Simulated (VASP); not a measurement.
# Be6Ge (Pm-3m) in VASP: a series of runs, part 2 of 2

VASP 6.6.1.

## 3. Relaxation of cell and atoms, PBE

This run uses another cell than the first one, of 8.39 Å³/atom.

Contents of INCAR:

```
  PREC = Accurate
  ENCUT = 600
  EDIFF = 1E-7
  ISMEAR = 0
  SIGMA = 0.1
  LREAL = F
  LASPH = T
  NELM = 120
  ALGO = Normal
  ISIF = 3
  LWAVE = F
  LCHARG = F
  GGA = PE
  IBRION = 2
  NSW = 90
  EDIFFG = -0.04
  GGA_COMPAT = F
  NELMIN = 4
```

Contents of KPOINTS:

```
regular mesh
0
Gamma
  4 4 4
```

Contents of POSCAR:

```
Be6Ge
1.0
    3.8864510700      0.0000000000      0.0000000000
    0.0000000000      3.8864510700      0.0000000000
    0.0000000000      0.0000000000      3.8864510700
Be Ge
6 1
Direct
    0.7983171900      0.5000000000      0.5000000000
    0.2016828100      0.5000000000      0.5000000000
    0.5000000000      0.5000000000      0.7983171900
    0.5000000000      0.5000000000      0.2016828100
    0.5000000000      0.2016828100      0.5000000000
    0.5000000000      0.7983171900      0.5000000000
    0.0000000000      0.0000000000      0.0000000000
```

Potentials or basis: VASP PAW PBE potentials, release 64 (Be, Ge_d).

Run with:

```sh
$ cat potpaw_PBE.64/Be/POTCAR potpaw_PBE.64/Ge_d/POTCAR > POTCAR
$ mpirun -np 1 vasp_std > vasp.out
```

OUTCAR:

```text
PREC = Accurate
   ENCUT = 600
   EDIFF = 1E-7
   ISMEAR = 0
   LREAL = F
   LASPH = T
   NELM = 120
   ISIF = 3
   GGA = PE
   IBRION = 2
   NSW = 90
   EDIFFG = -0.04
   NELMIN = 4

 ion  position               nearest neighbor table
   1  0.798  0.500  0.500-   2 1.57   3 1.64   4 1.64   5 1.64   6 1.64   2 2.32
   2  0.202  0.500  0.500-   1 1.57   3 1.64   4 1.64   5 1.64   6 1.64   1 2.32
   3  0.500  0.500  0.798-   4 1.57   2 1.64   1 1.64   5 1.64   6 1.64   4 2.32
   4  0.500  0.500  0.202-   3 1.57   2 1.64   1 1.64   5 1.64   6 1.64   3 2.32
   5  0.500  0.202  0.500-   6 1.57   2 1.64   3 1.64   4 1.64   1 1.64   6 2.32
   6  0.500  0.798  0.500-   5 1.57   2 1.64   3 1.64   4 1.64   1 1.64   5 2.32
   7  0.000  0.000  0.000-

  LATTYP: Found a simple cubic cell.
 ALAT       =     3.8864510700

  Lattice vectors:

 A1 = (   3.8864510700,   0.0000000000,   0.0000000000)
 A2 = (   0.0000000000,   3.8864510700,   0.0000000000)
 A3 = (   0.0000000000,   0.0000000000,   3.8864510700)

Analysis of symmetry for initial positions (statically):
=====================================================================
 Subroutine PRICEL returns:
 Original cell was already a primitive cell.

 Routine SETGRP: Setting up the symmetry group for a
 simple cubic supercell.

 Subroutine GETGRP returns: Found 48 space group operations
 (whereof 48 operations were pure point group operations)
 out of a pool of 48 trial point group operations.

The static configuration has the point symmetry O_h .

Analysis of symmetry for dynamics (positions and initial velocities):
=====================================================================
 Subroutine PRICEL returns:
 Original cell was already a primitive cell.

 Routine SETGRP: Setting up the symmetry group for a
 simple cubic supercell.

 Subroutine GETGRP returns: Found 48 space group operations
 (whereof 48 operations were pure point group operations)
 out of a pool of 48 trial point group operations.

The dynamic configuration has the point symmetry O_h .

 Subroutine INISYM returns: Found 48 space group operations
 (whereof 48 operations are pure point group operations),
 and found     1 'primitive' translations

[... 82 lines left out ...]
   ICHARG =      2    charge: 1-file 2-atom 10-const
   ISPIN  =      1    spin polarized calculation?
   LNONCOLLINEAR =      F non collinear calculations
   LSORBIT =      F    spin-orbit coupling
   LASPH  =      T    aspherical Exc in radial PAW
   ENCUT  =  600.0 eV  44.10 Ry    6.64 a.u.   7.76  7.76  7.76*2*pi/ulx,y,z
   NELM   =    120;   NELMIN=  4; NELMDL= -5     # of ELM steps
   EDIFF  = 0.1E-06   stopping-criterion for ELM
   LREAL  =      F    real-space projection
   EDIFFG = -.4E-01   stopping-criterion for IOM
   NSW    =     90    number of steps for IOM
   IBRION =      2    ionic relax: 0-MD 1-quasi-New 2-CG
   NFREE  =      1    steps in history (QN), initial steepest desc. (CG)
   ISIF   =      3    stress and relaxation
   ISYM   =      2    0-nonsym 1-usesym 2-fastsym
   POTIM  = 0.5000    time-step for ionic-motion
   TEBEG  =    0.0;   TEEND  =   0.0 temperature during run
   PSTRESS=    0.0 pullay stress
   NELECT =      26.0000    total number of electrons
   NUPDOWN=      -1.0000    fix difference up-down
   EMIN   =  10.00;   EMAX   =-10.00  energy-range for DOS
   EFERMI =   0.00;   METHOD = LEGACY
   ISMEAR =     0;   SIGMA  =   0.10  broadening in eV -4-tet -1-fermi 0-gaus
   EFERMI_NEDOS =   21; number of points for ismear=-14 and -15
   IALGO  =     38    algorithm
   IMIX   =      4    mixing-type and parameters
     AMIX     =   0.40;   BMIX     =  1.00
     AMIX_MAG =   1.60;   BMIX_MAG =  1.00
  volume/ion in A,a.u.               =       8.39        56.59
  Fermi-wavevector in a.u.,A,eV,Ry     =   1.247899  2.358187 21.187696  1.557252
  Thomas-Fermi vector in A             =   2.382010
   LORBIT       =      0    0 simple, 1 ext, 2 COOP (PROOUT), +10 PAW based schemes
   GGA     = PE    functional components
   LHFCALC =     F    Hartree Fock is set to
   AEXX    =    0.0000 exact exchange contribution
   IVDW    =     0    specifies the selected vdW correction
   LEPSILON=     F    determine dielectric tensor
   LRPA    =     F    only Hartree local field effects (RPA)
 conjugate gradient relaxation of ions
 non-spin polarized calculation
 Gauss-broadening in eV      SIGMA  =   0.10
  energy-cutoff  :      600.00
  volume of cell :       58.70
 maximum number of plane-waves:      1984
 NGX is ok and might be reduce to    32
   NGX = 15   NGY = 15   NGZ = 15

--------------------------------------- Ionic step        1  -------------------------------------------

 number of electron      26.0000020 magnetization

 Free energy of the ion-electron system (eV)
  ---------------------------------------------------
  ext. energy  EPLUGINS =         0.00000000
  ---------------------------------------------------
  free energy    TOTEN  =        -6.63661246 eV

  energy without entropy =       -6.60265277  energy(sigma->0) =       -6.61963261

 E-fermi :   7.0752     XC(G=0): -11.0627

 val. band max:        7.0360903310   @ k =   0.5000   0.5000   0.0000
 cond. band min:       7.0864026724   @ k =   0.2500   0.2500   0.0000
 fundamental gap:      0.0503123414
 Fermi energy:         7.0751529016
[... 732 lines left out ...]
--------------------------------------- Ionic step        9  -------------------------------------------

 number of electron      26.0000002 magnetization

 Free energy of the ion-electron system (eV)
  ---------------------------------------------------
  ext. energy  EPLUGINS =         0.00000000
  ---------------------------------------------------
  free energy    TOTEN  =       -17.22990539 eV

  energy without entropy =      -17.19608642  energy(sigma->0) =      -17.21299591

 E-fermi :   2.0711     XC(G=0):  -8.5668

 val. band max:        1.8453366679   @ k =   0.2500   0.0000   0.0000
 cond. band min:       2.1140564698   @ k =   0.5000   0.2500   0.2500
 fundamental gap:      0.2687198018
 Fermi energy:         2.0711076377
[... 232 lines left out ...]
  FREE ENERGIE OF THE ION-ELECTRON SYSTEM (eV)
  ---------------------------------------------------
  free  energy   TOTEN  =       -17.2299053869 eV

  energy  without entropy=      -17.1960864231  energy(sigma->0) =      -17.21299591

 reached required accuracy - stopping structural energy minimisation
```

CONTCAR:

```text
Be6Ge
   1.00000000000000
     4.8919925996318145   -0.0000000000000000    0.0000000000000000
    -0.0000000000000000    4.8919925996318145   -0.0000000000000000
    -0.0000000000000000   -0.0000000000000000    4.8919925996318145
  Be              Ge
     6     1
Direct
     0.8030131960852676    0.5000000000000000    0.5000000000000000
     0.1969868039147324    0.5000000000000000    0.5000000000000000
     0.5000000000000000    0.5000000000000000    0.8030131960852676
     0.5000000000000000    0.5000000000000000    0.1969868039147324
     0.5000000000000000    0.1969868039147324    0.5000000000000000
     0.5000000000000000    0.8030131960852674    0.5000000000000000
     0.0000000000000000    0.0000000000000000    0.0000000000000000

  0.00000000E+00  0.00000000E+00  0.00000000E+00
  0.00000000E+00  0.00000000E+00  0.00000000E+00
  0.00000000E+00  0.00000000E+00  0.00000000E+00
  0.00000000E+00  0.00000000E+00  0.00000000E+00
  0.00000000E+00  0.00000000E+00  0.00000000E+00
  0.00000000E+00  0.00000000E+00  0.00000000E+00
  0.00000000E+00  0.00000000E+00  0.00000000E+00
```

Wall time 2.3 min (1 thread of Intel Xeon 8481C, shared host); peak memory 0.18 GiB.

What came out:

- Free energy: -17.2299 eV
- Relaxed volume: 16.72 Å³/atom
- Relaxed cell: a = 4.892 Å, b = 4.892 Å, c = 4.892 Å, α = 90.00°, β = 90.00°, γ = 90.00°
- Space group after relaxing (to 0.1 Å): Pm-3m (No. 221)
- Energy gained by relaxing: 1513.3 meV/atom
- Ionic steps: 9
- Pressure after relaxing: 0.1 GPa
- Largest force after relaxing: 0.039 eV/Å
- Band gap on the k mesh: zero (bands 13 and 14 overlap by 1.10 eV)

Forces on the atoms (eV/Å):
```
Be  -0.039  0.000  0.000
Be   0.039  0.000  0.000
Be   0.000  0.000 -0.039
Be   0.000  0.000  0.039
Be   0.000  0.039  0.000
Be   0.000 -0.039  0.000
Ge   0.000  0.000  0.000
```

The path:
| step | energy change (eV) | largest force (eV/Å) | pressure (GPa) | volume (Å³) |
| --- | --- | --- | --- | --- |
| 1 | 0.0000 | 4.7944 | 96.19 | 58.70 |
| 2 | -0.7591 | 15.6522 | 16.20 | 112.71 |
| 3 | -5.3326 | 8.4083 | 33.66 | 78.95 |
| 4 | -10.4054 | 0.1910 | -3.62 | 131.79 |
| 5 | -10.5821 | 0.2907 | -0.49 | 118.68 |
| 6 | -10.5819 | 0.2424 | -0.76 | 119.58 |
| 7 | -10.5921 | 0.1057 | -0.17 | 117.87 |
| 8 | -10.5933 | 0.0461 | 0.08 | 117.15 |
| 9 | -10.5933 | 0.0392 | 0.12 | 117.07 |

Final structure:
```
Be Ge
1.0
     4.89199    0.00000    0.00000
     0.00000    4.89199    0.00000
     0.00000    0.00000    4.89199
Be Ge
6 1
Direct
  0.80301 0.50000 0.50000
  0.19699 0.50000 0.50000
  0.50000 0.50000 0.80301
  0.50000 0.50000 0.19699
  0.50000 0.19699 0.50000
  0.50000 0.80301 0.50000
  0.00000 0.00000 0.00000
```

Caveat: the k points lie up to 0.32 Å⁻¹ apart in the final cell, too coarse for converged energies and pressures of a metal; the volume moved by over 15 % at a fixed basis, so the end points are rough.

The gap in the log of VASP goes by the Fermi energy; the results here count the filled bands.